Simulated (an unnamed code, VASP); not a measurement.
**Two plane-wave programs on Ba2Ir**

```
CELL_PARAMETERS angstrom
0.00000 4.56075 4.56075
4.56075 0.00000 4.56075
4.56075 4.56075 0.00000
ATOMIC_POSITIONS crystal
Ba 0.62500 0.62500 0.62500
Ba 0.12500 0.62500 0.62500
Ba 0.62500 0.62500 0.12500
Ba 0.62500 0.12500 0.62500
Ir 0.00000 0.00000 0.00000
Ir 0.25000 0.25000 0.25000
```

Alike in both runs: functional PBE; k mesh 8 × 8 × 8; occupations gaussian, width 0.1 eV; no spin polarisation.

The unnamed code relaxed the structure, and its values are those at the end. VASP's run is a single point on that final structure, the one shown.

|  | VASP | unnamed code |
| --- | --- | --- |
| version | VASP 6.6.1 | unnamed code |
| potentials or method | VASP PAW PBE potentials, release 64 (Ba_sv, Ir) | scalar-relativistic, plane waves, PAW |
| plane-wave cutoff (eV) | 520 | 420 |
| valence electrons in the cell | 58 | 74 |

```tsv
	VASP	unnamed code	unnamed code less VASP
gap on the k mesh at the Fermi level (eV)	none	none	-
pressure (GPa)	1.7	0.0	-1.73
```

A gap of «none» marks a metal or a gap that the smearing closes. VASP's potentials hold 58 valence electrons a cell and the unnamed code's 74, so a difference there can come from the potentials and not from the codes.

Neither program's run includes spin-orbit coupling.

Time and hardware:

- unnamed code: 64 s of wall time on 1 thread of an Arm Neoverse V2, started by `dft run input.yaml --threads 1 --pin off --max-ram 2560MiB --backend cpu --events-out ev --progress --plain --runs-dir out`.

Each run was timed once on a host shared with other jobs, which can slow it. The unnamed code's time covers its whole relaxation, of 4 steps. The unnamed code was a development build.
